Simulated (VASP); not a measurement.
The system is SrCdCl4.

```
Sr Cd Cl
1.0
     3.97060    0.00000    0.00000
    -1.98530    3.43864    0.00000
     0.00000    0.00000   11.36258
Sr Cd Cl
1 1 4
Direct
  0.00000 0.00000 0.00000
  0.00000 0.00000 0.50000
  0.33333 0.66667 0.82295
  0.66667 0.33333 0.17705
  0.33333 0.66667 0.39204
  0.66667 0.33333 0.60796
```

- Program: VASP 6.6.1
- Task: relaxation of cell and atoms
- Functional: PBE
- Dispersion: D3(BJ)
- Potentials or basis: VASP PAW PBE potentials, release 64 (Sr_sv, Cd, Cl)
- Cutoff: 600 eV
- k mesh: 6 × 6 × 2
- Occupations: gaussian, width 0.1 eV
- Spin: no spin polarisation

At the start: pressure 0.8 GPa; volume 25.86 Å³/atom.

Task: Where does the relaxation end?

Result: Over 12 steps the energy falls by 160.2 meV/atom and the volume is 27.86 Å³/atom (+7.8 %); space group P-3m1 (No. 164, to 0.1 Å) before and after.

The path:
```tsv
step	energy change (eV)	largest force (eV/Å)	pressure (GPa)	volume (Å³)
1	0.0000	1.8829	0.75	155.14
2	-0.4385	1.4438	-0.01	157.79
3	-0.8311	0.6294	-0.92	162.60
4	-0.8489	0.4632	-1.05	163.58
5	-0.8921	0.0894	0.97	157.78
6	-0.8931	0.1400	0.69	158.51
7	-0.9199	0.0732	0.52	160.36
8	-0.9511	0.1267	0.21	165.36
9	-0.9569	0.1204	-0.22	167.40
10	-0.9570	0.1194	-0.31	167.82
11	-0.9605	0.0435	-0.09	167.40
12	-0.9610	0.0383	0.03	167.17
```

Final structure:
```
Sr Cd Cl
1.0
     4.12198    0.00000    0.00000
    -2.06099    3.56974    0.00000
     0.00000    0.00000   11.36093
Sr Cd Cl
1 1 4
Direct
  0.00000 0.00000 0.00000
  0.00000 0.00000 0.50000
  0.33333 0.66667 0.86195
  0.66667 0.33333 0.13805
  0.33333 0.66667 0.38509
  0.66667 0.33333 0.61491
```

Timing: the PBE+D3(BJ) cell relaxation behind this (6 atoms in its input) took 26 min of wall time on one MPI rank of AMD EPYC 7571. Command: `mpirun -np 1 vasp_std > vasp.out`. The host was shared, so the time is rough.
